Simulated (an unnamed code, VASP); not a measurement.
## One calculation of Zn3CdPt, two programs

File INCAR:

```
SYSTEM = Zn3CdPt
PREC     = Accurate       ! precision mode
ENCUT    = 630            ! plane-wave cutoff, eV
EDIFF    = 1E-7           ! SCF threshold, eV
ISMEAR   = 0              ! smearing method
SIGMA    = 0.1            ! smearing width, eV
LREAL    = .FALSE.        ! projectors in reciprocal space
LASPH    = .TRUE.         ! aspherical terms in the spheres
NELM     = 120            ! most SCF steps
ALGO     = Normal         ! electronic algorithm
ISIF     = 3              ! what is computed and relaxed
LWAVE    = .FALSE.        ! write WAVECAR
LCHARG   = .FALSE.        ! write CHGCAR
GGA      = PE             ! functional
IBRION   = 2              ! ionic algorithm
NSW      = 90             ! ionic steps
EDIFFG   = -0.04          ! ionic threshold
GGA_COMPAT= .FALSE.      
NELMIN   = 4
```

File KPOINTS:

```
Automatic mesh
0
G
  4 4 4
  0 0 0
```

File POSCAR:

```
Zn3CdPt
1.0
    4.3582538800      0.0000000000      0.0000000000
    0.0000000000      4.3582538800      0.0000000000
    0.0000000000      0.0000000000      4.3582538800
Zn Cd Pt
3 1 1
Direct
    0.5000000000      0.5000000000      0.0000000000
    0.0000000000      0.5000000000      0.5000000000
    0.5000000000      0.0000000000      0.5000000000
    0.0000000000      0.0000000000      0.0000000000
    0.5000000000      0.5000000000      0.5000000000
```

Input for the unnamed code:

```yaml
crystal:
  lattice:
    - [4.35825388, 0.0, 0.0]
    - [0.0, 4.35825388, 0.0]
    - [0.0, 0.0, 4.35825388]
  atoms:
    - { symbol: Zn, position: [0.5, 0.5, 0.0] }
    - { symbol: Zn, position: [0.0, 0.5, 0.5] }
    - { symbol: Zn, position: [0.5, 0.0, 0.5] }
    - { symbol: Cd, position: [0.0, 0.0, 0.0] }
    - { symbol: Pt, position: [0.5, 0.5, 0.5] }
basis:
  ecutwfc: 420
kpoints:
  mp_grid: { grid: [4, 4, 4] }
hamiltonian:
  xc: pbe
scf:
  occupations: { method: gaussian, width: 0.1 }
  lower_state_search: "off"
output:
  forces: true
  stress: true
  eigenvalues: true
relax:
  adjacent_minimum: "off"
  f_tol: 0.04
  max_steps: 70
  cell: { stress_tol: 0.4 }
```

Alike in both runs: task relaxation of cell and atoms; functional PBE; k mesh 4 × 4 × 4; occupations gaussian, width 0.1 eV; no spin polarisation.

|  | VASP | unnamed code |
| --- | --- | --- |
| version | VASP 6.6.1 | unnamed code |
| potentials or method | VASP PAW PBE potentials, release 64 (Zn, Cd_sv_GW, Pt_sv_GW) | scalar-relativistic, plane waves, PAW |
| plane-wave cutoff (eV) | 630 | 420 |
| valence electrons in the cell | 74 | 74 |

VASP gave:

| Quantity | Value |
| --- | --- |
| gap on the k mesh at the Fermi level, each at its own relaxed structure (eV) | none |
| relaxed volume (Å³/atom) | 22.62 |
| relaxed length of the cell vector where the two differ most in proportion (Å) | 4.836 |

Problem. What did the unnamed code give for the same quantities?

Solution. gap on the k mesh at the Fermi level, each at its own relaxed structure (eV): none; relaxed volume (Å³/atom): 22.76; relaxed length of the cell vector where the two differ most in proportion (Å): 4.846.

A gap of «none» marks a metal or a gap that the smearing closes.

The k mesh is coarse, so the values compare programs but aren't converged. Spin-orbit coupling is off throughout. Noted on VASP's run: the volume moved by over 15 %.

Cost of the runs:

|  | unnamed code | VASP |
| --- | --- | --- |
| wall time | 26 s | not given |
| run on | 1 thread | 1 core |
| processor | Arm Neoverse V1 | AMD EPYC 9R45 (Zen 5) |
| launch command | `dft run input.yaml --threads 1 --pin off --max-ram 2048MiB --backend cpu --events-out ev --progress --plain --runs-dir out` | `mpirun -np 1 vasp_std > vasp.out` |

Each run was timed once on a host shared with other jobs, which can slow it. The unnamed code's time covers its whole relaxation, of 8 steps. The unnamed code was a development build. These times show the scale of the cost.
